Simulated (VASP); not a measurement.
# Cd (P6_3/mmc) in VASP: single point with LDA

Aim: the single point of Cd with LDA.

Everything below comes from runs of VASP 6.6.1. Logs are shortened: lines on timing, memory, paths and dates and some standing lists are left out, and cuts for length are marked.

### Step 1. The cell of the first run

Symmetry: P6_3/mmc, No. 194, hexagonal system. Conventional cell: a = 2.979 Å, b = 2.979 Å, c = 5.618 Å, α = 90.00°, β = 90.00°, γ = 120.00°. Cd (site symmetry -6m2) has 12 Cd at 2.98 to 3.29 Å within 3.9 Å.

### Step 2. Single point, LDA

Contents of INCAR:

```
SYSTEM = Cd
PREC = Accurate
ENCUT = 500
EDIFF = 1E-6
ISMEAR = 1
SIGMA = 0.1
LREAL = .False.
LASPH = .True.
NELM = 120
ALGO = Normal
ISIF = 2
LWAVE = .False.
LCHARG = .True.
GGA = CA
LELF = .True.
LVHAR = .True.
NBANDS = 19
GGA_COMPAT = .False.
```

Contents of KPOINTS:

```
Automatic mesh
0
Gamma
  9 9 4
  0 0 0
```

Contents of POSCAR:

```
Cd
1.0
    2.9788700000      0.0000000000      0.0000000000
   -1.4894350000      2.5797770900      0.0000000000
    0.0000000000      0.0000000000      5.6176500000
Cd
2
Direct
    0.3333333300      0.6666666700      0.2500000000
    0.6666666700      0.3333333300      0.7500000000
```

Potentials or basis: VASP PAW LDA potentials, release 64 (Cd).

Started as:

```bash
$ cat potpaw_LDA.64/Cd/POTCAR > POTCAR
$ mpirun -np 1 vasp_std > vasp.out
```

OUTCAR:

```text
SYSTEM = Cd
   PREC = Accurate
   ENCUT = 500
   EDIFF = 1E-6
   ISMEAR = 1
   LREAL = .False.
   LASPH = .True.
   NELM = 120
   ISIF = 2
   GGA = CA

 ion  position               nearest neighbor table
   1  0.333  0.667  0.250-   2 3.29   2 3.29   2 3.29   2 3.29   2 3.29   2 3.29
   2  0.667  0.333  0.750-   1 3.29   1 3.29   1 3.29   1 3.29   1 3.29   1 3.29

  LATTYP: Found a hexagonal cell.
 ALAT       =     2.9788700000
 C/A-ratio  =     1.8858325472

  Lattice vectors:

 A1 = (   2.9788700000,   0.0000000000,   0.0000000000)
 A2 = (  -1.4894350000,   2.5797770900,   0.0000000000)
 A3 = (   0.0000000000,   0.0000000000,   5.6176500000)

Analysis of symmetry for initial positions (statically):
=====================================================================
 Subroutine PRICEL returns:
 Original cell was already a primitive cell.

 Routine SETGRP: Setting up the symmetry group for a
 hexagonal supercell.

 Subroutine GETGRP returns: Found 24 space group operations
 (whereof 12 operations were pure point group operations)
 out of a pool of 24 trial point group operations.

The static configuration has the point symmetry D_3d.
 The point group associated with its full space group is D_6h.

Analysis of symmetry for dynamics (positions and initial velocities):
=====================================================================
 Subroutine PRICEL returns:
 Original cell was already a primitive cell.

 Routine SETGRP: Setting up the symmetry group for a
 hexagonal supercell.

 Subroutine GETGRP returns: Found 24 space group operations
 (whereof 12 operations were pure point group operations)
 out of a pool of 24 trial point group operations.

The dynamic configuration has the point symmetry D_3d.
 The point group associated with its full space group is D_6h.

 Subroutine INISYM returns: Found 24 space group operations
 (whereof 12 operations are pure point group operations),
 and found     1 'primitive' translations

----------------------------------------------------------------------------------------

                                     Primitive cell

  volume of cell :      43.1706

  direct lattice vectors                    reciprocal lattice vectors
     2.978870000  0.000000000  0.000000000     0.335697765  0.193815195  0.000000000
    -1.489435000  2.579777090  0.000000000     0.000000000  0.387630390  0.000000000
     0.000000000  0.000000000  5.617650000     0.000000000  0.000000000  0.178010378

  length of vectors
     2.978870000  2.978869996  5.617650000     0.387630390  0.387630390  0.178010378

  position of ions in fractional coordinates (direct lattice)
     0.333333330  0.666666670  0.250000000
     0.666666670  0.333333330  0.750000000

  ion indices of the primitive-cell ions
   primitive index   ion index
                 1           1
                 2           2

----------------------------------------------------------------------------------------

 KPOINTS: Automatic mesh

Automatic generation of k-mesh.
 Grid dimensions read from file:
 generate k-points for:    9    9    4

 Generating k-lattice:

  Cartesian coordinates                     Fractional coordinates (reciprocal lattice)
     0.037299752  0.021535022  0.000000000     0.111111111  0.000000000  0.000000000
     0.000000000  0.043070043  0.000000000     0.000000000  0.111111111  0.000000000
     0.000000000  0.000000000  0.044502595     0.000000000  0.000000000  0.250000000

  Length of vectors
     0.043070043  0.043070043  0.044502595

  Shift w.r.t. Gamma in fractional coordinates (k-lattice)
     0.000000000  0.000000000  0.000000000

 Subroutine IBZKPT returns following result:
 ===========================================

 Found     36 irreducible k-points:

 Following reciprocal coordinates:
            Coordinates               Weight
  0.000000  0.000000  0.000000      1.000000
  0.111111 -0.000000  0.000000      6.000000
  0.222222  0.000000  0.000000      6.000000
  0.333333  0.000000  0.000000      6.000000
  0.444444  0.000000  0.000000      6.000000
  0.111111  0.111111  0.000000      6.000000
[... 16 lines left out ...]
  0.333333  0.222222  0.250000     24.000000
  0.333333  0.333333  0.250000      4.000000
 [... further k-points ...]
   k-points           NKPTS =     36   k-points in BZ     NKDIM =     36   number of bands    NBANDS=     19
   number of dos      NEDOS =    301   number of ions     NIONS =      2
   total plane-waves  NPLWV =  24192
   dimension x,y,z NGX =    24 NGY =   24 NGZ =   42
   dimension x,y,z NGXF=    48 NGYF=   48 NGZF=   84
   ions per type =               2
   NGX,Y,Z   is equivalent  to a cutoff of  13.39, 13.39, 12.43 a.u.
   NGXF,Y,Z  is equivalent  to a cutoff of  26.79, 26.79, 24.86 a.u.
 SYSTEM =  Cd
   PREC   = accura    normal or accurate (medium, high low for compatibility)
   ISTART =      0    job   : 0-new  1-cont  2-samecut
   ICHARG =      2    charge: 1-file 2-atom 10-const
   ISPIN  =      1    spin polarized calculation?
   LNONCOLLINEAR =      F non collinear calculations
   LSORBIT =      F    spin-orbit coupling
   LASPH  =      T    aspherical Exc in radial PAW
   ENCUT  =  500.0 eV  36.75 Ry    6.06 a.u.   5.43  5.43 10.24*2*pi/ulx,y,z
   NELM   =    120;   NELMIN=  2; NELMDL= -5     # of ELM steps
   EDIFF  = 0.1E-05   stopping-criterion for ELM
   LREAL  =      F    real-space projection
   EDIFFG = 0.1E-04   stopping-criterion for IOM
   NSW    =      0    number of steps for IOM
   IBRION =     -1    ionic relax: 0-MD 1-quasi-New 2-CG
   NFREE  =      0    steps in history (QN), initial steepest desc. (CG)
   ISIF   =      2    stress and relaxation
   ISYM   =      2    0-nonsym 1-usesym 2-fastsym
   POTIM  = 0.5000    time-step for ionic-motion
   TEBEG  =    0.0;   TEEND  =   0.0 temperature during run
   PSTRESS=    0.0 pullay stress
   NELECT =      24.0000    total number of electrons
   NUPDOWN=      -1.0000    fix difference up-down
   EMIN   =  10.00;   EMAX   =-10.00  energy-range for DOS
   EFERMI =   0.00;   METHOD = LEGACY
   ISMEAR =     1;   SIGMA  =   0.10  broadening in eV -4-tet -1-fermi 0-gaus
   EFERMI_NEDOS =   21; number of points for ismear=-14 and -15
   IALGO  =     38    algorithm
   IMIX   =      4    mixing-type and parameters
     AMIX     =   0.40;   BMIX     =  1.00
     AMIX_MAG =   1.60;   BMIX_MAG =  1.00
  volume/ion in A,a.u.               =      21.59       145.66
  Fermi-wavevector in a.u.,A,eV,Ry     =   1.346116  2.543790 24.654136  1.812028
  Thomas-Fermi vector in A             =   2.473974
   LORBIT       =      0    0 simple, 1 ext, 2 COOP (PROOUT), +10 PAW based schemes
   GGA     = CA    functional components
   LHFCALC =     F    Hartree Fock is set to
   AEXX    =    0.0000 exact exchange contribution
   IVDW    =     0    specifies the selected vdW correction
   LEPSILON=     F    determine dielectric tensor
   LRPA    =     F    only Hartree local field effects (RPA)
 non-spin polarized calculation
 Methfessel and Paxton  Order N= 1 SIGMA  =   0.10
  energy-cutoff  :      500.00
  volume of cell :       43.17
 maximum number of plane-waves:      1130
 NGX is ok and might be reduce to    24

 number of electron      23.9999993 magnetization

 Free energy of the ion-electron system (eV)
  ---------------------------------------------------
  ext. energy  EPLUGINS =         0.00000000
  ---------------------------------------------------
  free energy    TOTEN  =        -2.96916353 eV

  energy without entropy =       -2.96864954  energy(sigma->0) =       -2.96899220

 E-fermi :   2.9635     XC(G=0): -11.3677

 val. band max:        2.9165987354   @ k =   0.4444   0.1111   0.5000
 cond. band min:       3.0061575092   @ k =   0.3333   0.2222   0.2500
 fundamental gap:      0.0895587738
 Fermi energy:         2.9635238572

 k-point     1 :       0.0000    0.0000    0.0000
  band No.  band energies     occupation
      1      -7.1154      2.00000
      2      -6.8469      2.00000
      3      -6.4665      2.00000
      4      -6.4665      2.00000
      5      -6.4148      2.00000
      6      -6.4148      2.00000
[... 11 lines left out ...]
     18      17.6662      0.00000
     19      18.5257      0.00000

 k-point     2 :       0.1111   -0.0000    0.0000
  band No.  band energies     occupation
      1      -6.9961      2.00000
      2      -6.7410      2.00000
      3      -6.5109      2.00000
      4      -6.4494      2.00000
      5      -6.3527      2.00000
      6      -6.3050      2.00000
[... 11 lines left out ...]
     18      17.5098      0.00000
     19      18.6980      0.00000

 k-point     3 :       0.2222    0.0000    0.0000
  band No.  band energies     occupation
      1      -6.9370      2.00000
      2      -6.7059      2.00000
      3      -6.5155      2.00000
      4      -6.3369      2.00000
      5      -6.2995      2.00000
      6      -6.0719      2.00000
[... 11 lines left out ...]
     18      15.6253      0.00000
     19      16.1712      0.00000

 k-point     4 :       0.3333    0.0000    0.0000
  band No.  band energies     occupation
      1      -7.1062      2.00000
      2      -6.9025      2.00000
      3      -6.6702      2.00000
      4      -6.2777      2.00000
      5      -6.2680      2.00000
      6      -6.1533      2.00000
[... 11 lines left out ...]
     18      15.7526      0.00000
     19      16.5868      0.00000

 k-point     5 :       0.4444    0.0000    0.0000
  band No.  band energies     occupation
      1      -7.2344      2.00000
      2      -7.0341      2.00000
      3      -6.8618      2.00000
      4      -6.3853      2.00000
      5      -6.2097      2.00000
      6      -6.1363      2.00000
[... 11 lines left out ...]
     18      15.5530      0.00000
     19      15.5846      0.00000

 k-point     6 :       0.1111    0.1111    0.0000
  band No.  band energies     occupation
      1      -6.8256      2.00000
      2      -6.6800      2.00000
      3      -6.5086      2.00000
      4      -6.5050      2.00000
      5      -6.1903      2.00000
      6      -6.1847      2.00000
[... 11 lines left out ...]
     18      16.6495      0.00000
     19      16.9665      0.00000

 k-point     7 :       0.2222    0.1111    0.0000
  band No.  band energies     occupation
      1      -6.8931      2.00000
      2      -6.6969      2.00000
      3      -6.5212      2.00000
      4      -6.4565      2.00000
      5      -6.2826      2.00000
      6      -6.2408      2.00000
[... 11 lines left out ...]
     18      15.0195      0.00000
     19      15.4613      0.00000

 k-point     8 :       0.3333    0.1111    0.0000
  band No.  band energies     occupation
      1      -7.0587      2.00000
      2      -6.8541      2.00000
      3      -6.7690      2.00000
      4      -6.3661      2.00000
      5      -6.2102      2.00000
      6      -6.1991      2.00000
[... 256 lines left out ...]
 k-point    20 :       0.3333    0.1111    0.2500
  band No.  band energies     occupation
      1      -7.0231      2.00000
      2      -6.9060      2.00000
      3      -6.7609      2.00000
      4      -6.5507      2.00000
      5      -6.2102      2.00000
      6      -6.0325      2.00000
[... 11 lines left out ...]
     18      12.3502      0.00000
     19      15.2101      0.00000

 k-point    21 :       0.4444    0.1111    0.2500
  band No.  band energies     occupation
      1      -7.0867      2.00000
      2      -6.9796      2.00000
      3      -6.8297      2.00000
      4      -6.5834      2.00000
      5      -6.2392      2.00000
      6      -5.9311      2.00000
[... 11 lines left out ...]
     18      11.9802      0.00000
     19      16.1847      0.00000

 k-point    22 :       0.2222    0.2222    0.2500
  band No.  band energies     occupation
      1      -6.7663      2.00000
      2      -6.7088      2.00000
      3      -6.5859      2.00000
      4      -6.5441      2.00000
      5      -6.3647      2.00000
      6      -6.1439      2.00000
[... 11 lines left out ...]
     18      12.7200      0.00000
     19      14.7403      0.00000

 k-point    23 :       0.3333    0.2222    0.2500
  band No.  band energies     occupation
      1      -6.7918      2.00000
      2      -6.7406      2.00000
      3      -6.5787      2.00000
      4      -6.5365      2.00000
      5      -6.3982      2.00000
      6      -6.0592      2.00000
[... 11 lines left out ...]
     18      11.1817      0.00000
     19      13.8177      0.00000

 k-point    24 :       0.3333    0.3333    0.2500
  band No.  band energies     occupation
      1      -6.6646      2.00000
      2      -6.5694      2.00000
      3      -6.5694      2.00000
      4      -6.3508      2.00000
      5      -6.2920      2.00000
      6      -6.2920      2.00000
[... 11 lines left out ...]
     18      10.5340      0.00000
     19      12.0274      0.00000

 [... further k-points ...]

------------------------ aborting loop because EDIFF is reached ----------------------------------------

  FORCE on cell =-STRESS in cart. coord.  units (eV):
  Direction    XX          YY          ZZ          XY          YZ          ZX
  --------------------------------------------------------------------------------------
  -------------------------------------------------------------------------------------
  Total       -1.1201980     -1.1201980     -0.4098627      0.0000000      0.0000000     -0.0000000
  in kB      -41.5735378    -41.5735377    -15.2110979      0.0000000      0.0000000     -0.0000000
  external PRESSURE =     -32.7860578 kB  Pullay stress =       0.0000000 kB

 VOLUME and BASIS-vectors are now :
 -----------------------------------------------------------------------------
  energy-cutoff  :      500.00
  volume of cell :       43.17
      direct lattice vectors                 reciprocal lattice vectors
     2.978870000  0.000000000  0.000000000     0.335697765  0.193815195  0.000000000
    -1.489435000  2.579777090  0.000000000     0.000000000  0.387630390  0.000000000
     0.000000000  0.000000000  5.617650000     0.000000000  0.000000000  0.178010378

 POSITION                                       TOTAL-FORCE (eV/Angst)
 -----------------------------------------------------------------------------------
     -0.00000      1.71985      1.40441         0.000000     -0.000000      0.000000
      1.48944      0.85993      4.21324        -0.000000      0.000000      0.000000
 -----------------------------------------------------------------------------------
    total drift:                               -0.000002      0.000001      0.000000

  FREE ENERGIE OF THE ION-ELECTRON SYSTEM (eV)
  ---------------------------------------------------
  free  energy   TOTEN  =        -2.9691635250 eV

  energy  without entropy=       -2.9686495410  energy(sigma->0) =       -2.96899220
```

Run time: 17 s. Hardware: 1 thread of Intel Xeon 8481C, shared host; peak memory 0.15 GiB.

What came out:

| Property | Result |
| --- | --- |
| Free energy | -2.9692 eV |
| Pressure | -3.3 GPa |
| Band gap on the k mesh | zero (bands 12 and 13 overlap by 4.08 eV) |

Stress tensor (GPa, compression positive):
```
-4.16  0.00  0.00
 0.00 -4.16  0.00
 0.00  0.00 -1.52
```

Levels at points of the mesh, in eV from the Fermi level:
```csv
k point,band 10,band 11,band 12,band 13,band 14,band 15
"(0.00, 0.00, 0.00)",-8.64,-8.64,-3.30,-3.27,10.27,14.32
"(0.00, 0.00, 0.50)",-8.75,-7.63,-7.63,3.46,3.46,14.63
```

Caveat: the cell stands under tension.

The gap in the log of VASP goes by the Fermi energy; the results here count the filled bands.